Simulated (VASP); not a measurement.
## Au: single point with PBE

System: Au, a slab with vacuum.

```
Au
1.0
     4.47414    0.00000    0.00000
    -2.23707    3.87472    0.00000
     0.00000    0.00000   16.00000
Au
2
Cartesian
  0.0000 2.5831 8.0000
  2.2371 1.2916 8.0000
```

| Property | Result |
| --- | --- |
| Program | VASP 6.6.1 |
| Task | single point |
| Functional | PBE |
| Potentials or basis | VASP PAW PBE potentials, release 64 (Au) |
| Cutoff | 400 eV |
| k mesh | 9 × 9 × 1 |
| Occupations | fermi-dirac, width 0.03 eV |
| Spin | non-collinear spin, zero start, spin-orbit coupling |
| Starting moments | [[0.0, 0.0, 0.0], [0.0, 0.0, 0.0]] μB |
| Dipole correction | yes |
| Further INCAR settings | ALGO = Normal; EDIFF = 1e-06; NBANDS = 34; NELMDL = -8 |

```json
{
 "Net moment": "0.00 μB per cell",
 "Valence electrons inside the program's atomic spheres": "Au 9.61"
}
```

Moments on the atoms (μB; x, y, z):
```
Au  0.00 0.00 0.00
Au  0.00 0.00 0.00
```

It took 4.2 min on 1 thread of Oxide Virtual Turin-like Processor (shared host), peak memory 0.69 GiB.
